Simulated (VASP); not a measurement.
# Rh (P6_3/mmc) in VASP: a series of runs

Rh is run at these levels: PBEsol; tasks: relaxation of cell and atoms, single point.

All numbers are computed with VASP 6.6.1; they aren't measurements. Logs are shortened: lines on timing, memory, paths and dates and some standing lists are left out, and cuts for length are marked.

## Step 1: The cell of the first run

Symmetry: P6_3/mmc, No. 194, hexagonal system. Conventional cell: a = 2.731 Å, b = 2.731 Å, c = 4.428 Å, α = 90.00°, β = 90.00°, γ = 120.00°. Rh (site symmetry -6m2) has 12 Rh at 2.72 to 2.73 Å within 3.6 Å.

This isn't the form of Rh at room conditions, which is fcc.

## Step 2: Relaxation of cell and atoms, PBEsol

Contents of INCAR:

```
SYSTEM = Rh
ALGO     = Normal         ! electronic algorithm
EDIFF    = 1E-7           ! SCF threshold, eV
EDIFFG   = -0.05          ! ionic threshold
ENCUT    = 500            ! plane-wave cutoff, eV
GGA      = PS             ! functional
GGA_COMPAT= .FALSE.      
IBRION   = 2              ! ionic algorithm
ISIF     = 3              ! what is computed and relaxed
ISMEAR   = 0              ! smearing method
LASPH    = .TRUE.         ! aspherical terms in the spheres
LCHARG   = .FALSE.        ! write CHGCAR
LREAL    = .FALSE.        ! projectors in reciprocal space
LWAVE    = .FALSE.        ! write WAVECAR
NELM     = 120            ! most SCF steps
NELMIN   = 4            
NSW      = 100            ! ionic steps
PREC     = Accurate       ! precision mode
SIGMA    = 0.1            ! smearing width, eV
```

Contents of KPOINTS:

```
k-points
0
G
  9 9 4
  0 0 0
```

Contents of POSCAR:

```
Rh
1.0
    2.7309790422      0.0000000000      0.0000000000
   -1.3654895211      2.3650972278      0.0000000000
    0.0000000000      0.0000000000      4.4284890000
Rh
2
Direct
    0.6666666700      0.3333333300      0.7500000000
    0.3333333300      0.6666666700      0.2500000000
```

Potentials or basis: VASP PAW PBE potentials, release 64 (Rh_pv).

Started as:

```sh
cat potpaw_PBE.64/Rh_pv/POTCAR > POTCAR
mpirun -np 1 vasp_std > vasp.out
```

OUTCAR:

```text
SYSTEM = Rh
   EDIFF = 1E-7
   EDIFFG = -0.05
   ENCUT = 500
   GGA = PS
   IBRION = 2
   ISIF = 3
   ISMEAR = 0
   LASPH = .TRUE.
   LREAL = .FALSE.
   NELM = 120
   NELMIN = 4
   NSW = 100
   PREC = Accurate

 ion  position               nearest neighbor table
   1  0.667  0.333  0.750-   2 2.72   2 2.72   2 2.72   2 2.72   2 2.72   2 2.72
   2  0.333  0.667  0.250-   1 2.72   1 2.72   1 2.72   1 2.72   1 2.72   1 2.72

  LATTYP: Found a hexagonal cell.
 ALAT       =     2.7309790422
 C/A-ratio  =     1.6215756077

  Lattice vectors:

 A1 = (   2.7309790422,   0.0000000000,   0.0000000000)
 A2 = (  -1.3654895211,   2.3650972278,   0.0000000000)
 A3 = (   0.0000000000,   0.0000000000,   4.4284890000)

Analysis of symmetry for initial positions (statically):
=====================================================================
 Subroutine PRICEL returns:
 Original cell was already a primitive cell.

 Routine SETGRP: Setting up the symmetry group for a
 hexagonal supercell.

 Subroutine GETGRP returns: Found 24 space group operations
 (whereof 12 operations were pure point group operations)
 out of a pool of 24 trial point group operations.

The static configuration has the point symmetry D_3d.
 The point group associated with its full space group is D_6h.

Analysis of symmetry for dynamics (positions and initial velocities):
=====================================================================
 Subroutine PRICEL returns:
 Original cell was already a primitive cell.

 Routine SETGRP: Setting up the symmetry group for a
 hexagonal supercell.

 Subroutine GETGRP returns: Found 24 space group operations
 (whereof 12 operations were pure point group operations)
 out of a pool of 24 trial point group operations.

The dynamic configuration has the point symmetry D_3d.
 The point group associated with its full space group is D_6h.

 Subroutine INISYM returns: Found 24 space group operations
 (whereof 12 operations are pure point group operations),
 and found     1 'primitive' translations

----------------------------------------------------------------------------------------

                                     Primitive cell

  volume of cell :      28.6037

  direct lattice vectors                    reciprocal lattice vectors
     2.730979042  0.000000000  0.000000000     0.366169049  0.211407799  0.000000000
    -1.365489521  2.365097228  0.000000000     0.000000000  0.422815599  0.000000000
     0.000000000  0.000000000  4.428489000     0.000000000  0.000000000  0.225810655

  length of vectors
     2.730979042  2.730979042  4.428489000     0.422815599  0.422815599  0.225810655

  position of ions in fractional coordinates (direct lattice)
     0.666666670  0.333333330  0.750000000
     0.333333330  0.666666670  0.250000000

  ion indices of the primitive-cell ions
   primitive index   ion index
                 1           1
                 2           2

----------------------------------------------------------------------------------------

 KPOINTS: k-points

Automatic generation of k-mesh.
 Grid dimensions read from file:
 generate k-points for:    9    9    4

 Generating k-lattice:

  Cartesian coordinates                     Fractional coordinates (reciprocal lattice)
     0.040685450  0.023489755  0.000000000     0.111111111  0.000000000  0.000000000
     0.000000000  0.046979511  0.000000000     0.000000000  0.111111111  0.000000000
     0.000000000  0.000000000  0.056452664     0.000000000  0.000000000  0.250000000

  Length of vectors
     0.046979511  0.046979511  0.056452664

  Shift w.r.t. Gamma in fractional coordinates (k-lattice)
     0.000000000  0.000000000  0.000000000

 Subroutine IBZKPT returns following result:
 ===========================================

 Found     36 irreducible k-points:

 Following reciprocal coordinates:
            Coordinates               Weight
  0.000000  0.000000  0.000000      1.000000
  0.111111  0.000000  0.000000      6.000000
  0.222222  0.000000  0.000000      6.000000
  0.333333  0.000000  0.000000      6.000000
  0.444444  0.000000  0.000000      6.000000
  0.111111  0.111111  0.000000      6.000000
[... 16 lines left out ...]
  0.333333  0.222222  0.250000     24.000000
  0.333333  0.333333  0.250000      4.000000
 [... further k-points ...]
   k-points           NKPTS =     36   k-points in BZ     NKDIM =     36   number of bands    NBANDS=     19
   number of dos      NEDOS =    301   number of ions     NIONS =      2
   total plane-waves  NPLWV =  12800
   dimension x,y,z NGX =    20 NGY =   20 NGZ =   32
   dimension x,y,z NGXF=    40 NGYF=   40 NGZF=   64
   ions per type =               2
   NGX,Y,Z   is equivalent  to a cutoff of  12.17, 12.17, 12.01 a.u.
   NGXF,Y,Z  is equivalent  to a cutoff of  24.35, 24.35, 24.03 a.u.
 SYSTEM =  Rh
   PREC   = accura    normal or accurate (medium, high low for compatibility)
   ISTART =      0    job   : 0-new  1-cont  2-samecut
   ICHARG =      2    charge: 1-file 2-atom 10-const
   ISPIN  =      1    spin polarized calculation?
   LNONCOLLINEAR =      F non collinear calculations
   LSORBIT =      F    spin-orbit coupling
   LASPH  =      T    aspherical Exc in radial PAW
   ENCUT  =  500.0 eV  36.75 Ry    6.06 a.u.   4.98  4.98  8.07*2*pi/ulx,y,z
   NELM   =    120;   NELMIN=  4; NELMDL= -5     # of ELM steps
   EDIFF  = 0.1E-06   stopping-criterion for ELM
   LREAL  =      F    real-space projection
   EDIFFG = -.5E-01   stopping-criterion for IOM
   NSW    =    100    number of steps for IOM
   IBRION =      2    ionic relax: 0-MD 1-quasi-New 2-CG
   NFREE  =      1    steps in history (QN), initial steepest desc. (CG)
   ISIF   =      3    stress and relaxation
   ISYM   =      2    0-nonsym 1-usesym 2-fastsym
   POTIM  = 0.5000    time-step for ionic-motion
   TEBEG  =    0.0;   TEEND  =   0.0 temperature during run
   PSTRESS=    0.0 pullay stress
   NELECT =      30.0000    total number of electrons
   NUPDOWN=      -1.0000    fix difference up-down
   EMIN   =  10.00;   EMAX   =-10.00  energy-range for DOS
   EFERMI =   0.00;   METHOD = LEGACY
   ISMEAR =     0;   SIGMA  =   0.10  broadening in eV -4-tet -1-fermi 0-gaus
   EFERMI_NEDOS =   21; number of points for ismear=-14 and -15
   IALGO  =     38    algorithm
   IMIX   =      4    mixing-type and parameters
     AMIX     =   0.40;   BMIX     =  1.00
     AMIX_MAG =   1.60;   BMIX_MAG =  1.00
  volume/ion in A,a.u.               =      14.30        96.51
  Fermi-wavevector in a.u.,A,eV,Ry     =   1.663314  3.143208 37.642066  2.766614
  Thomas-Fermi vector in A             =   2.750053
   LORBIT       =      0    0 simple, 1 ext, 2 COOP (PROOUT), +10 PAW based schemes
   GGA     = PS    functional components
   LHFCALC =     F    Hartree Fock is set to
   AEXX    =    0.0000 exact exchange contribution
   IVDW    =     0    specifies the selected vdW correction
   LEPSILON=     F    determine dielectric tensor
   LRPA    =     F    only Hartree local field effects (RPA)
 conjugate gradient relaxation of ions
 non-spin polarized calculation
 Gauss-broadening in eV      SIGMA  =   0.10
  energy-cutoff  :      500.00
  volume of cell :       28.60
 maximum number of plane-waves:       756
 NGX is ok and might be reduce to    20

--------------------------------------- Ionic step        1  -------------------------------------------

 number of electron      30.0000011 magnetization

 Free energy of the ion-electron system (eV)
  ---------------------------------------------------
  ext. energy  EPLUGINS =         0.00000000
  ---------------------------------------------------
  free energy    TOTEN  =       -16.16613503 eV

  energy without entropy =      -16.15492730  energy(sigma->0) =      -16.16053117

------------------------ aborting loop because EDIFF is reached ----------------------------------------

  FORCE on cell =-STRESS in cart. coord.  units (eV):
  Direction    XX          YY          ZZ          XY          YZ          ZX
  --------------------------------------------------------------------------------------
  -------------------------------------------------------------------------------------
  Total       -2.4626276     -2.4626276     -2.6776378     -0.0000000     -0.0000000      0.0000000
  in kB     -137.9387846   -137.9387846   -149.9821171     -0.0000000     -0.0000000      0.0000000
  external PRESSURE =    -141.9532288 kB  Pullay stress =       0.0000000 kB

 VOLUME and BASIS-vectors are now :
 -----------------------------------------------------------------------------
  energy-cutoff  :      500.00
  volume of cell :       28.60
      direct lattice vectors                 reciprocal lattice vectors
     2.730979042  0.000000000  0.000000000     0.366169049  0.211407799  0.000000000
    -1.365489521  2.365097228  0.000000000     0.000000000  0.422815599  0.000000000
     0.000000000  0.000000000  4.428489000     0.000000000  0.000000000  0.225810655
[... 73 lines left out ...]
 POSITION                                       TOTAL-FORCE (eV/Angst)
 -----------------------------------------------------------------------------------
      1.34217      0.77490      3.25969        -0.000000      0.000000      0.000000
     -0.00000      1.54980      1.08656         0.000000     -0.000000      0.000000
 -----------------------------------------------------------------------------------
    total drift:                               -0.000005      0.000003     -0.000000

  FREE ENERGIE OF THE ION-ELECTRON SYSTEM (eV)
  ---------------------------------------------------
  free  energy   TOTEN  =       -16.2390478509 eV

  energy  without entropy=      -16.2291825046  energy(sigma->0) =      -16.23411518

--------------------------------------- Ionic step        4  -------------------------------------------

 number of electron      30.0000004 magnetization

 Free energy of the ion-electron system (eV)
  ---------------------------------------------------
  ext. energy  EPLUGINS =         0.00000000
  ---------------------------------------------------
  free energy    TOTEN  =       -16.23921948 eV

  energy without entropy =      -16.22940466  energy(sigma->0) =      -16.23431207

 E-fermi :  12.0509     XC(G=0): -14.3209

 val. band max:       12.0471451307   @ k =   0.3333   0.3333   0.0000
 cond. band min:      12.1406964557   @ k =   0.2222   0.1111   0.5000
 fundamental gap:      0.0935513249
 Fermi energy:        12.0509418705

 k-point     1 :       0.0000    0.0000    0.0000
  band No.  band energies     occupation
      1     -35.0999      2.00000
      2     -34.4187      2.00000
      3     -34.4187      2.00000
      4     -34.3061      2.00000
      5     -34.3061      2.00000
      6     -34.3051      2.00000
[... 11 lines left out ...]
     18      12.7604      0.00000
     19      20.8663      0.00000
[... 485 lines left out ...]
 k-point    24 :       0.3333    0.3333    0.2500
  band No.  band energies     occupation
      1     -34.8704      2.00000
      2     -34.8704      2.00000
      3     -34.8489      2.00000
      4     -34.6800      2.00000
      5     -34.5129      2.00000
      6     -34.5129      2.00000
[... 11 lines left out ...]
     18      19.1242      0.00000
     19      19.6662      0.00000

 [... further k-points ...]
[... 5 lines left out ...]
  --------------------------------------------------------------------------------------
  -------------------------------------------------------------------------------------
  Total       -0.0014372     -0.0014372     -0.0709338      0.0000000      0.0000000      0.0000000
  in kB       -0.0850852     -0.0850852     -4.1993702      0.0000000      0.0000000      0.0000000
  external PRESSURE =      -1.4565135 kB  Pullay stress =       0.0000000 kB

 VOLUME and BASIS-vectors are now :
 -----------------------------------------------------------------------------
  energy-cutoff  :      500.00
  volume of cell :       27.06
      direct lattice vectors                 reciprocal lattice vectors
     2.682457026  0.000000000  0.000000000     0.372792552  0.215231880 -0.000000000
    -1.341228513  2.323075929  0.000000000     0.000000000  0.430463760  0.000000000
     0.000000000 -0.000000000  4.342937205     0.000000000 -0.000000000  0.230258913

 POSITION                                       TOTAL-FORCE (eV/Angst)
 -----------------------------------------------------------------------------------
      1.34123      0.77436      3.25720        -0.000000      0.000000      0.000000
     -0.00000      1.54872      1.08573         0.000000     -0.000000      0.000000
 -----------------------------------------------------------------------------------
    total drift:                               -0.000005      0.000003     -0.000000

  FREE ENERGIE OF THE ION-ELECTRON SYSTEM (eV)
  ---------------------------------------------------
  free  energy   TOTEN  =       -16.2392194832 eV

  energy  without entropy=      -16.2294046588  energy(sigma->0) =      -16.23431207

 reached required accuracy - stopping structural energy minimisation
```

Wall time 40 s (1 thread of Intel Xeon 8481C, shared host); peak memory 0.15 GiB.

Results:

- Free energy: -16.2392 eV
- Relaxed volume: 13.53 Å³/atom
- Relaxed cell: a = 2.682 Å, b = 2.682 Å, c = 4.343 Å, α = 90.00°, β = 90.00°, γ = 120.00°
- Space group after relaxing (to 0.1 Å): P6_3/mmc (No. 194)
- Energy gained by relaxing: 36.5 meV/atom
- Ionic steps: 4
- Pressure after relaxing: -0.1 GPa
- Band gap on the k mesh: zero (bands 15 and 16 overlap by 2.16 eV)

Stress tensor (GPa, compression positive):
```
-0.01  0.00  0.00
 0.00 -0.01  0.00
 0.00  0.00 -0.42
```

The path:
```
step  energy change (eV)  largest force (eV/Å)  pressure (GPa)  volume (Å³)
   1              0.0000                0.0000          -14.20        28.60
   2              0.4346                0.0000           55.08        23.67
   3             -0.0729                0.0000           -0.79        27.12
   4             -0.0731                0.0000           -0.15        27.06
```

Final structure:
```
CELL_PARAMETERS angstrom
2.68246 0.00000 0.00000
-1.34123 2.32308 0.00000
0.00000 0.00000 4.34294
ATOMIC_POSITIONS crystal
Rh 0.66667 0.33333 0.75000
Rh 0.33333 0.66667 0.25000
```

Caveat: the PAW data sets were made with another functional, which shifts forces and pressure a little.

## Step 3: Single point, PBEsol

This run uses another cell than the first one, of 13.55 Å³/atom.

Contents of INCAR:

```
SYSTEM = Rh
PREC = Accurate ; ENCUT = 500
EDIFF = 1E-6 ; ISMEAR = 0
SIGMA = 0.15 ; LREAL = .FALSE.
LASPH = .TRUE. ; NELM = 120
ALGO = Normal ; ISIF = 2
LWAVE = .FALSE. ; LCHARG = .TRUE.
GGA = PS ; LELF = .TRUE.
LVHAR = .TRUE. ; NBANDS = 22
GGA_COMPAT = .FALSE.
```

Contents of KPOINTS:

```
Automatic mesh
0
G
  18 18 10
  0 0 0
```

Contents of POSCAR:

```
Rh
1.0
    2.6888395124      0.0000000000      0.0000000000
   -1.3444197562      2.3286033244      0.0000000000
    0.0000000000      0.0000000000      4.3293548531
Rh
2
Direct
    0.6666666667      0.3333333333      0.7500000000
    0.3333333333      0.6666666667      0.2500000000
```

Potentials or basis: VASP PAW PBE potentials, release 64 (Rh_pv).

Started as:

```sh
cat potpaw_PBE.64/Rh_pv/POTCAR > POTCAR
mpirun -np 1 vasp_std > vasp.out
```

Run time: 42 s. Hardware: 1 thread of Intel Xeon 8481C, shared host; peak memory 0.21 GiB.

It converged, with:

- Free energy: -16.2139 eV
- Pressure: 0.0 GPa
- Band gap on the k mesh: zero (bands 15 and 16 overlap by 2.51 eV)

Stress tensor (GPa, compression positive):
```
-0.09  0.00  0.00
 0.00 -0.09  0.00
 0.00  0.00  0.12
```

Levels at points of the mesh, in eV from the Fermi level:
```
           k point  band 13  band 14  band 15  band 16  band 17  band 18
(0.00, 0.00, 0.00)    -2.58    -2.00    -2.00     0.13     0.13     0.66
(0.50, 0.00, 0.00)    -2.28     0.42     0.66     0.74     3.03     5.16
(0.00, 0.00, 0.50)    -3.25    -3.25    -0.45    -0.45    -0.45    -0.45
(0.50, 0.00, 0.50)    -0.35    -0.35     0.62     0.62     2.64     2.64
```

Caveat: the PAW data sets were made with another functional, which shifts forces and pressure a little.

The gap in the log of VASP goes by the Fermi energy; the results here count the filled bands.